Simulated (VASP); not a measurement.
# Cr in VASP: notebook

Aim: see how the results for Cr move with the level of theory and the settings. Levels: PBEsol, PBE. Tasks: single point.

All numbers are computed with VASP 6.6.1; they aren't measurements. Logs are shortened: lines on timing, memory, paths and dates and some standing lists are left out, and cuts for length are marked.

## (1) The cell of the first run

The cell holds a slab with vacuum, 7 atoms: a = 2.814 Å, b = 2.437 Å, c = 27.940 Å, α = 90.00°, β = 90.00°, γ = 54.74°.

## (2) Single point, PBEsol

INCAR reads:

```
SYSTEM = Cr
ALGO = Normal
DIPOL = 0.5 0.5 0.500
EDIFF = 1E-6
ENCUT = 400
GGA = PS
GGA_COMPAT = .False.
IDIPOL = 3
ISIF = 2
ISMEAR = -1
LASPH = .True.
LCHARG = .True.
LDIPOL = .True.
LELF = .True.
LREAL = .False.
LVACPOTAV = .True.
LVHAR = .True.
LWAVE = .False.
NBANDS = 51
NELM = 120
NELMDL = -8
PREC = Accurate
SIGMA = 0.03
```

KPOINTS reads:

```
k-points
0
Gamma
  16 16 1
  0 0 0
```

POSCAR reads:

```
Cr
1.0
    2.8144022940      0.0000000000      0.0000000000
    1.4072011470      1.9900829470      0.0000000000
    0.0000000000      0.0000000000     27.9404976810
Cr
7
Direct
    0.0000000000      0.0000000000      0.2863227453
    0.5000000000      0.0000000000      0.3575484968
    0.0000000000      0.0000000000      0.4287742484
    0.5000000000      0.0000000000      0.5000000000
    0.0000000000      0.0000000000      0.5712257516
    0.5000000000      0.0000000000      0.6424515032
    0.0000000000      0.0000000000      0.7136772547
```

Potentials or basis: VASP PAW PBE potentials, release 64 (Cr_pv).

Started as:

```bash
$ cat potpaw_PBE.64/Cr_pv/POTCAR > POTCAR
$ mpirun -np 1 vasp_std > vasp.out
```

OUTCAR:

```text
SYSTEM = Cr
   EDIFF = 1E-6
   ENCUT = 400
   GGA = PS
   ISIF = 2
   ISMEAR = -1
   LASPH = .True.
   LREAL = .False.
   NELM = 120
   NELMDL = -8
   PREC = Accurate

 ion  position               nearest neighbor table
   1  0.000  0.000  0.286-   2 2.44   2 2.44   2 2.81   2 2.81
   2  0.500  0.000  0.358-   1 2.44   1 2.44   3 2.44   3 2.44   1 2.81   1 2.81   3 2.81   3 2.81

   3  0.000  0.000  0.429-   4 2.44   4 2.44   2 2.44   2 2.44   4 2.81   4 2.81   2 2.81   2 2.81

   4  0.500  0.000  0.500-   3 2.44   5 2.44   3 2.44   5 2.44   3 2.81   5 2.81   3 2.81   5 2.81

   5  0.000  0.000  0.571-   4 2.44   4 2.44   6 2.44   6 2.44   4 2.81   4 2.81   6 2.81   6 2.81

   6  0.500  0.000  0.642-   7 2.44   7 2.44   5 2.44   5 2.44   7 2.81   7 2.81   5 2.81   5 2.81

   7  0.000  0.000  0.714-   6 2.44   6 2.44   6 2.81   6 2.81

  LATTYP: Found a base centered orthorhombic cell.
 ALAT       =     2.8144022940
 B/A-ratio  =     1.4142135623
 C/A-ratio  =     9.9276843757

  Lattice vectors:

 A1 = (   1.4072011470,  -1.9900829470,   0.0000000000)
 A2 = (   1.4072011470,   1.9900829470,   0.0000000000)
 A3 = (   0.0000000000,   0.0000000000,  27.9404976810)

Analysis of symmetry for initial positions (statically):
=====================================================================
 Subroutine PRICEL returns:
 Original cell was already a primitive cell.

 Routine SETGRP: Setting up the symmetry group for a
 base centered orthorhombic supercell.

 Subroutine GETGRP returns: Found  8 space group operations
 (whereof  8 operations were pure point group operations)
 out of a pool of  8 trial point group operations.

The static configuration has the point symmetry D_2h.

Analysis of symmetry for dynamics (positions and initial velocities):
=====================================================================
 Subroutine PRICEL returns:
 Original cell was already a primitive cell.

 Routine SETGRP: Setting up the symmetry group for a
 base centered orthorhombic supercell.

 Subroutine GETGRP returns: Found  8 space group operations
 (whereof  8 operations were pure point group operations)
 out of a pool of  8 trial point group operations.

[... 111 lines left out ...]
   LREAL  =      F    real-space projection
   EDIFFG = 0.1E-04   stopping-criterion for IOM
   NSW    =      0    number of steps for IOM
   IBRION =     -1    ionic relax: 0-MD 1-quasi-New 2-CG
   NFREE  =      0    steps in history (QN), initial steepest desc. (CG)
   ISIF   =      2    stress and relaxation
   ISYM   =      2    0-nonsym 1-usesym 2-fastsym
   POTIM  = 0.5000    time-step for ionic-motion
   TEBEG  =    0.0;   TEEND  =   0.0 temperature during run
   PSTRESS=    0.0 pullay stress
   NELECT =      84.0000    total number of electrons
   NUPDOWN=      -1.0000    fix difference up-down
   EMIN   =  10.00;   EMAX   =-10.00  energy-range for DOS
   EFERMI =   0.00;   METHOD = LEGACY
   ISMEAR =    -1;   SIGMA  =   0.03  broadening in eV -4-tet -1-fermi 0-gaus
   EFERMI_NEDOS =   21; number of points for ismear=-14 and -15
   IALGO  =     38    algorithm
   IMIX   =      4    mixing-type and parameters
     AMIX     =   0.40;   BMIX     =  1.00
     AMIX_MAG =   1.60;   BMIX_MAG =  1.00
  volume/ion in A,a.u.               =      22.36       150.87
  Fermi-wavevector in a.u.,A,eV,Ry     =   1.330467  2.514218 24.084249  1.770142
  Thomas-Fermi vector in A             =   2.459552
   LORBIT       =      0    0 simple, 1 ext, 2 COOP (PROOUT), +10 PAW based schemes
   GGA     = PS    functional components
   LHFCALC =     F    Hartree Fock is set to
   AEXX    =    0.0000 exact exchange contribution
   IVDW    =     0    specifies the selected vdW correction
   LEPSILON=     F    determine dielectric tensor
   LRPA    =     F    only Hartree local field effects (RPA)
 non-spin polarized calculation
  energy-cutoff  :      400.00
  volume of cell :      156.49
 maximum number of plane-waves:      2938
   NGX =  9   NGY =  7   NGZ = 91

 dipolmoment           0.000000      0.000000     -0.000000 electrons x Angstroem

 number of electron      83.9999948 magnetization

 dipolmoment           0.000000      0.000000      0.000000 electrons x Angstroem

 Free energy of the ion-electron system (eV)
  ---------------------------------------------------
  ext. energy  EPLUGINS =         0.00000000
  ---------------------------------------------------
  free energy    TOTEN  =       -69.15333565 eV

  energy without entropy =      -69.13170761  energy(sigma->0) =      -69.14252163

 E-fermi :   3.2542     XC(G=0):  -7.7988

 val. band max:        3.2537662340   @ k =  -0.1250   0.1250   0.0000
 cond. band min:       3.2558024154   @ k =  -0.3750   0.2500   0.0000
 fundamental gap:      0.0020361814
 Fermi energy:         3.2542128166

 k-point     1 :       0.0000    0.0000    0.0000
  band No.  band energies     occupation
      1     -40.2825      2.00000
      2     -40.1619      2.00000
      3     -39.9875      2.00000
      4     -39.7708      2.00000
      5     -39.6058      2.00000
      6     -39.5831      2.00000
[... 1285 lines left out ...]
     50       3.9179      0.00000
     51       4.1108      0.00000

 [... further k-points ...]

------------------------ aborting loop because EDIFF is reached ----------------------------------------

  FORCE on cell =-STRESS in cart. coord.  units (eV):
  Direction    XX          YY          ZZ          XY          YZ          ZX
  --------------------------------------------------------------------------------------
  -------------------------------------------------------------------------------------
  Total       -4.1665259     -4.8670236     -2.8769368     -0.0000000      0.0000000      0.0000000
  in kB      -42.6572817    -49.8290430    -29.4543479     -0.0000000      0.0000000      0.0000000
  external PRESSURE =     -40.6468909 kB  Pullay stress =       0.0000000 kB

 VOLUME and BASIS-vectors are now :
 -----------------------------------------------------------------------------
  energy-cutoff  :      400.00
  volume of cell :      156.49
      direct lattice vectors                 reciprocal lattice vectors
     2.814402294  0.000000000  0.000000000     0.355315231 -0.251245809  0.000000000
     1.407201147  1.990082947  0.000000000     0.000000000  0.502491618  0.000000000
     0.000000000  0.000000000 27.940497681     0.000000000  0.000000000  0.035790343

 POSITION                                       TOTAL-FORCE (eV/Angst)
 -----------------------------------------------------------------------------------
      0.00000      0.00000      8.00000        -0.000000      0.000000      0.496097
      1.40720      0.00000      9.99008        -0.000000     -0.000000     -0.472619
      0.00000      0.00000     11.98017         0.000000      0.000000     -0.009458
      1.40720      0.00000     13.97025        -0.000000      0.000000      0.000000
      0.00000      0.00000     15.96033        -0.000000      0.000000      0.009458
      1.40720      0.00000     17.95041        -0.000000      0.000000      0.472619
      0.00000      0.00000     19.94050         0.000000      0.000000     -0.496097
 -----------------------------------------------------------------------------------
    total drift:                                0.000000      0.000000      0.000000

  FREE ENERGIE OF THE ION-ELECTRON SYSTEM (eV)
  ---------------------------------------------------
  free  energy   TOTEN  =       -69.1533356532 eV

  energy  without entropy=      -69.1317076085  energy(sigma->0) =      -69.14252163

 vacuum level on the upper side and lower side of the slab         8.274         8.274
```

It took 28 min on 1 thread of Intel Xeon 8259CL, shared host; peak memory 0.41 GiB.

Results:

- Free energy: -69.1533 eV
- Largest force: 0.496 eV/Å
- Band gap on the k mesh: zero (bands 42 and 43 overlap by 1.67 eV)

Forces on the atoms (eV/Å):
```
Cr   0.000  0.000  0.496
Cr   0.000  0.000 -0.473
Cr   0.000  0.000 -0.009
Cr   0.000  0.000  0.000
Cr   0.000  0.000  0.009
Cr   0.000  0.000  0.473
Cr   0.000  0.000 -0.496
```

Caveat: the PAW data sets were made with another functional, which shifts forces and pressure a little; the run has no spin polarisation.

## (3) Single point, PBE

This run uses another cell than the first one.

INCAR reads:

```
  PREC = Accurate
  ENCUT = 400
  EDIFF = 1E-6
  ISMEAR = 1
  SIGMA = 0.1
  LREAL = F
  LASPH = T
  NELM = 120
  ALGO = Normal
  ISIF = 2
  LWAVE = F
  LCHARG = F
  LDIPOL = T
  IDIPOL = 3
  DIPOL = 0.5 0.5 0.500
  GGA = PE
  NBANDS = 51
  GGA_COMPAT = F
  NELMDL = -8
```

KPOINTS reads:

```
regular mesh
0
Gamma
  16 16 1
```

POSCAR reads:

```
Cr
1.0
    2.8479563420      0.0000000000      0.0000000000
    1.4239781710      2.0138092420      0.0000000000
    0.0000000000      0.0000000000     28.0828554510
Cr
7
Direct
    0.0000000000      0.0000000000      0.2874856692
    0.5000000000      0.0000000000      0.3561264573
    0.0000000000      0.0000000000      0.4282772538
    0.5000000000      0.0000000000      0.5000000015
    0.0000000000      0.0000000000      0.5717227467
    0.5000000000      0.0000000000      0.6438735421
    0.0000000000      0.0000000000      0.7125143293
```

Potentials or basis: VASP PAW PBE potentials, release 64 (Cr_pv).

Started as:

```bash
$ cat potpaw_PBE.64/Cr_pv/POTCAR > POTCAR
$ mpirun -np 1 vasp_std > vasp.out
```

OUTCAR:

```text
PREC = Accurate
   ENCUT = 400
   EDIFF = 1E-6
   ISMEAR = 1
   LREAL = F
   LASPH = T
   NELM = 120
   ISIF = 2
   GGA = PE
   NELMDL = -8

 ion  position               nearest neighbor table
   1  0.000  0.000  0.287-   2 2.40   2 2.40   2 2.79   2 2.79
   2  0.500  0.000  0.356-   1 2.40   1 2.40   3 2.48   3 2.48   1 2.79   1 2.79   3 2.86   3 2.86

   3  0.000  0.000  0.428-   4 2.47   4 2.47   2 2.48   2 2.48   4 2.85   4 2.85   2 2.86   2 2.86

   4  0.500  0.000  0.500-   5 2.47   5 2.47   3 2.47   3 2.47   5 2.85   5 2.85   3 2.85   3 2.85

   5  0.000  0.000  0.572-   4 2.47   4 2.47   6 2.48   6 2.48   4 2.85   4 2.85   6 2.86   6 2.86

   6  0.500  0.000  0.644-   7 2.40   7 2.40   5 2.48   5 2.48   7 2.79   7 2.79   5 2.86   5 2.86

   7  0.000  0.000  0.713-   6 2.40   6 2.40   6 2.79   6 2.79

  LATTYP: Found a base centered orthorhombic cell.
 ALAT       =     2.8479563420
 B/A-ratio  =     1.4142135624
 C/A-ratio  =     9.8607043362

  Lattice vectors:

 A1 = (   1.4239781710,  -2.0138092420,   0.0000000000)
 A2 = (   1.4239781710,   2.0138092420,   0.0000000000)
 A3 = (   0.0000000000,   0.0000000000,  28.0828554510)

Analysis of symmetry for initial positions (statically):
=====================================================================
 Subroutine PRICEL returns:
 Original cell was already a primitive cell.

 Routine SETGRP: Setting up the symmetry group for a
 base centered orthorhombic supercell.

 Subroutine GETGRP returns: Found  8 space group operations
 (whereof  8 operations were pure point group operations)
 out of a pool of  8 trial point group operations.

The static configuration has the point symmetry D_2h.

Analysis of symmetry for dynamics (positions and initial velocities):
=====================================================================
[... 147 lines left out ...]
   AEXX    =    0.0000 exact exchange contribution
   IVDW    =     0    specifies the selected vdW correction
   LEPSILON=     F    determine dielectric tensor
   LRPA    =     F    only Hartree local field effects (RPA)
 non-spin polarized calculation
 Methfessel and Paxton  Order N= 1 SIGMA  =   0.10
  energy-cutoff  :      400.00
  volume of cell :      161.06
 maximum number of plane-waves:      3002
   NGX =  9   NGY =  9   NGZ = 91

 dipolmoment           0.000000      0.000000     -0.000000 electrons x Angstroem

 number of electron      84.0000072 magnetization

 dipolmoment           0.000000      0.000000      0.000000 electrons x Angstroem

 Free energy of the ion-electron system (eV)
  ---------------------------------------------------
  ext. energy  EPLUGINS =         0.00000000
  ---------------------------------------------------
  free energy    TOTEN  =       -64.27215875 eV

  energy without entropy =      -64.26832241  energy(sigma->0) =      -64.27087997

 E-fermi :   3.2149     XC(G=0):  -7.6104

 val. band max:        3.2145775362   @ k =  -0.1875   0.3125   0.0000
 cond. band min:       3.2166056708   @ k =  -0.1250   0.1250   0.0000
 fundamental gap:      0.0020281346
 Fermi energy:         3.2148557335

 k-point     1 :       0.0000    0.0000    0.0000
  band No.  band energies     occupation
      1     -40.4020      2.00000
      2     -40.3133      2.00000
      3     -40.1642      2.00000
      4     -39.9430      2.00000
      5     -39.8014      2.00000
      6     -39.7748      2.00000
[... 1285 lines left out ...]
     50       3.8633     -0.00000
     51       4.0595     -0.00000

 [... further k-points ...]

------------------------ aborting loop because EDIFF is reached ----------------------------------------

 vacuum level on the upper side and lower side of the slab       (xc-potential included)        -0.193        -0.193

  FORCE on cell =-STRESS in cart. coord.  units (eV):
  Direction    XX          YY          ZZ          XY          YZ          ZX
  --------------------------------------------------------------------------------------
  -------------------------------------------------------------------------------------
  Total       -3.0706564     -2.9447712     -0.9656093     -0.0000000      0.0000000      0.0000000
  in kB      -30.5456156    -29.2933618     -9.6054809     -0.0000000      0.0000000      0.0000000
  external PRESSURE =     -23.1481528 kB  Pullay stress =       0.0000000 kB

 VOLUME and BASIS-vectors are now :
 -----------------------------------------------------------------------------
  energy-cutoff  :      400.00
  volume of cell :      161.06
      direct lattice vectors                 reciprocal lattice vectors
     2.847956342  0.000000000  0.000000000     0.351128978 -0.248285681  0.000000000
     1.423978171  2.013809242  0.000000000     0.000000000  0.496571363  0.000000000
     0.000000000  0.000000000 28.082855451     0.000000000  0.000000000  0.035608915

 POSITION                                       TOTAL-FORCE (eV/Angst)
 -----------------------------------------------------------------------------------
      0.00000      0.00000      8.07342         0.000000      0.000000      0.010571
      1.42398      0.00000     10.00105        -0.000000      0.000000      0.005538
      0.00000      0.00000     12.02725        -0.000000      0.000000     -0.002795
      1.42398      0.00000     14.04143         0.000000      0.000000      0.000000
      0.00000      0.00000     16.05561        -0.000000     -0.000000      0.002795
      1.42398      0.00000     18.08181         0.000000      0.000000     -0.005538
      0.00000      0.00000     20.00944        -0.000000      0.000000     -0.010571
 -----------------------------------------------------------------------------------
    total drift:                                0.000000     -0.000000      0.000004

  FREE ENERGIE OF THE ION-ELECTRON SYSTEM (eV)
  ---------------------------------------------------
  free  energy   TOTEN  =       -64.2721587528 eV

  energy  without entropy=      -64.2683224125  energy(sigma->0) =      -64.27087997

 vacuum level on the upper side and lower side of the slab         7.852         7.852
```

stdout:

```text
POSCAR found type information on POSCAR Cr
 POSCAR found :  1 types and       7 ions
 scaLAPACK will be used
 LDA part: xc-table for (Slater+PW92), standard interpolation
 POSCAR, INCAR and KPOINTS ok, starting setup
 FFT: planning ... GRIDC
 FFT: planning ... GRID_SOFT
 FFT: planning ... GRID
 WAVECAR not read
 entering main loop
```

Wall time 27 min (1 thread of Intel Xeon 8259CL, shared host); peak memory 0.43 GiB.

Results:

```yaml
Free_energy: -64.2722 eV
Largest_force: 0.011 eV/Å
Band_gap_on_the_k_mesh: zero (bands 42 and 43 overlap by 1.61 eV)
```

Forces on the atoms (eV/Å):
```
Cr   0.000  0.000  0.011
Cr   0.000  0.000  0.006
Cr   0.000  0.000 -0.003
Cr   0.000  0.000  0.000
Cr   0.000  0.000  0.003
Cr   0.000  0.000 -0.006
Cr   0.000  0.000 -0.011
```

Caveat: the run has no spin polarisation. Spin polarisation is off, so any magnetic state and its effect on volume and gap are missing.
